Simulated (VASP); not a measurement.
A run of VASP 6.6.1 is set up as follows.

The input POSCAR:

```
H15C3N2
1.0
    8.2504130000      0.0000000000      0.0000000000
    0.0000000000      8.2504130000      0.0000000000
    0.0000000000      0.0000000000      8.2504130000
C H N
6 30 4
Direct
    0.0739478133      0.1010494869      0.7309573472
    0.2477694147      0.1338963274      0.8160197556
    0.5873524150      0.3253776508      0.4059554352
    0.4669584420      0.1881117951      0.4026343893
    0.5029930017      0.4529591428      1.0090403959
    0.4445959251      0.5567115246      0.8710594245
    0.0186536116      0.2177103134      0.7202790939
    0.0905288014      0.0508823013      0.6126602389
   -0.0084601825      0.0308833024      0.8025416425
    0.3158872168      0.0310651115      0.8639809910
    0.3322985165      0.1936993942      0.7337087246
    0.2213707362      0.2167891474      0.9170207601
    0.5277190366      0.4380992806      0.3597153258
    0.6475675824      0.3382860955      0.5279129663
    0.7007891605      0.2918278152      0.3415950208
    0.5058413439      0.0759234720      0.4499411120
    0.3608789039      0.2359760657      0.4685704825
    0.4458685886      0.1542831856      0.2779012396
    0.6206598385      0.4936722562      1.0536078618
    0.4285118818      0.4634313458      1.1223559354
    0.5252100713      0.3289653500      0.9807751442
    0.3312925062      0.5254403628      0.8128562776
    0.4363660340      0.6888867260      0.9090090399
    0.5357307568      0.5689533360      0.7838880308
    1.0022407363      0.5662140792      0.4913693411
    1.0702130912      0.3903562161      0.4358448480
    0.8844163316      0.4230697300      0.4338085863
    0.4478563679      0.8926825845      0.2154316396
    0.3247837411      0.7975115912      0.3343953812
    0.5182892056      0.7471019936      0.3128570655
    0.0141568671      0.3000940680      0.1383567101
    0.0648694799      0.1298116834      0.1096551167
   -0.1099460112      0.1738094808      0.0846381872
    0.7825305230      0.8323098492      0.8647809510
    0.9326199791      0.7224971647      0.8201771233
    0.8010992904      0.6478705975      0.9347410851
    0.9836477277      0.4439050506      0.5036717556
    0.4188881211      0.7815123922      0.2566538184
   -0.0264350403      0.1890208405      0.1657371576
    0.8651445691      0.7526653514      0.9102574623
```

Contents of INCAR.step1:

```
SYSTEM = H15C3N2
ALGO = Normal
EDIFF = 1E-5
ENCUT = 580
GGA = PE
GGA_COMPAT = .False.
ISMEAR = -1
LASPH = .True.
LCHARG = .False.
LREAL = Auto
LWAVE = .True.
NBANDS = 63
NELM = 120
PREC = Accurate
SIGMA = 0.02
```

INCAR.step2

```
SYSTEM = H15C3N2
ALGO = Normal
EDIFF = 1E-6
ENCUT = 580
GGA_COMPAT = .False.
ISIF = 2
ISMEAR = -1
ISTART = 1
LASPH = .True.
LCHARG = .False.
LMIXTAU = .True.
LREAL = Auto
LWAVE = .False.
METAGGA = R2SCAN
NBANDS = 63
NELM = 120
PREC = Accurate
SIGMA = 0.02
```

KPOINTS

```
k-points
0
Gamma
  1 1 1
  0 0 0
```

Potentials or basis: VASP PAW PBE potentials, release 64 (C, H, N).

Launch:

```sh
$ cat potpaw_PBE.64/C/POTCAR potpaw_PBE.64/H/POTCAR potpaw_PBE.64/N/POTCAR > POTCAR
$ cp INCAR.step1 INCAR
$ mpirun -np 1 vasp_gam > vasp.out
$ cp INCAR.step2 INCAR
$ mpirun -np 1 vasp_gam > vasp.out
```

(1) What does it give for the largest force?

(2) Predict the pressure.

(3) Estimate the band gap on the k mesh.

## Answers

(1) 2.919 eV/Å.

(2) 0.9 GPa.

(3) 5.18 eV.

Caveat: the k points lie up to 0.76 Å⁻¹ apart; the PAW data sets were made with another functional, which shifts forces and pressure a little.

The r2SCAN single point behind this (40 atoms in its input) took 8.8 min (wall time) on one MPI rank of Intel Xeon (Emerald Rapids). The host was shared with other jobs.
